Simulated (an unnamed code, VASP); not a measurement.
**Two plane-wave programs on Si3N4**

File INCAR:

```
ALGO = Normal ; EDIFF = 1E-7
EDIFFG = -0.002 ; ENCUT = 520
GGA = PE ; IBRION = 2
ISIF = 2 ; ISMEAR = 0
LASPH = T ; LCHARG = F
LREAL = F ; LWAVE = F
NELM = 80 ; NSW = 80
PREC = Accurate ; SIGMA = 0.01
```

Contents of KPOINTS:

```
k-points
0
Gamma
  3 3 7
```

File POSCAR:

```
Si3N4
1.0
    7.7753000000      0.0000000000      0.0000000000
   -3.8876500000      6.7336073000      0.0000000000
    0.0000000000      0.0000000000      2.8993000000
Si N
6 8
Direct
    0.7684770000      0.1745570000      0.2500000000
    0.5939200000      0.7684770000      0.7500000000
    0.8254430000      0.5939200000      0.2500000000
    0.2315230000      0.8254430000      0.7500000000
    0.4060800000      0.2315230000      0.2500000000
    0.1745570000      0.4060800000      0.7500000000
    0.0305000000      0.3302400000      0.2500000000
    0.7002600000      0.0305000000      0.7500000000
    0.6697600000      0.7002600000      0.2500000000
    0.9695000000      0.6697600000      0.7500000000
    0.2997400000      0.9695000000      0.2500000000
    0.3302400000      0.2997400000      0.7500000000
    0.6666666667      0.3333333333      0.2500000000
    0.3333333333      0.6666666667      0.7500000000
```

Input for the unnamed code:

```yaml
crystal:
  lattice:
    - [7.7753, 0.0, 0.0]
    - [-3.88765, 6.7336073, 0.0]
    - [0.0, 0.0, 2.8993]
  atoms:
    - { symbol: Si, position: [0.768477, 0.174557, 0.25] }
    - { symbol: Si, position: [0.59392, 0.768477, 0.75] }
    - { symbol: Si, position: [0.825443, 0.59392, 0.25] }
    - { symbol: Si, position: [0.231523, 0.825443, 0.75] }
    - { symbol: Si, position: [0.40608, 0.231523, 0.25] }
    - { symbol: Si, position: [0.174557, 0.40608, 0.75] }
    - { symbol: "N", position: [0.0305, 0.33024, 0.25] }
    - { symbol: "N", position: [0.70026, 0.0305, 0.75] }
    - { symbol: "N", position: [0.66976, 0.70026, 0.25] }
    - { symbol: "N", position: [0.9695, 0.66976, 0.75] }
    - { symbol: "N", position: [0.29974, 0.9695, 0.25] }
    - { symbol: "N", position: [0.33024, 0.29974, 0.75] }
    - { symbol: "N", position: [0.6666666667, 0.3333333333, 0.25] }
    - { symbol: "N", position: [0.3333333333, 0.6666666667, 0.75] }
scf:
  occupations: { method: fixed }
output:
  forces: true
  stress: true
  eigenvalues: true
kpoints:
  mp_grid: { grid: [3, 3, 7] }
hamiltonian:
  xc: pbe
relax:
  f_tol: 0.002
  max_steps: 60
```

Alike in both runs: task relaxation of the atoms; functional PBE; k mesh 3 × 3 × 7; no spin polarisation.

|  | VASP | unnamed code |
| --- | --- | --- |
| version | VASP 6.6.1 | unnamed code |
| potentials or method | VASP PAW PBE potentials, release 64 (Si, N) | scalar-relativistic, plane waves, PAW |
| plane-wave cutoff (eV) | 520 | 420 |
| occupations | gaussian, width 0.01 eV | fixed |
| valence electrons in the cell | 64 | 64 |

VASP gave:

| Quantity | Value |
| --- | --- |
| gap on the k mesh at the Fermi level, each at its own relaxed structure (eV) | 4.34 |

Question: Estimate the unnamed code's values.

Answer: gap on the k mesh at the Fermi level, each at its own relaxed structure (eV): 4.35.

The unnamed code's warnings: stress scf threshold loose.

How long it took:

- unnamed code: 10 s of wall time on 4 threads of an Arm Neoverse V1, started by `dft run input.yaml --threads 4 --pin off --max-ram 16384MiB --backend cpu --events-out ev --progress --plain --runs-dir out`.

Each time is that of a single run on a shared host, so it is rough. The unnamed code's time covers its whole relaxation, of 6 steps. The unnamed code was a development build. These times show the scale of the cost.
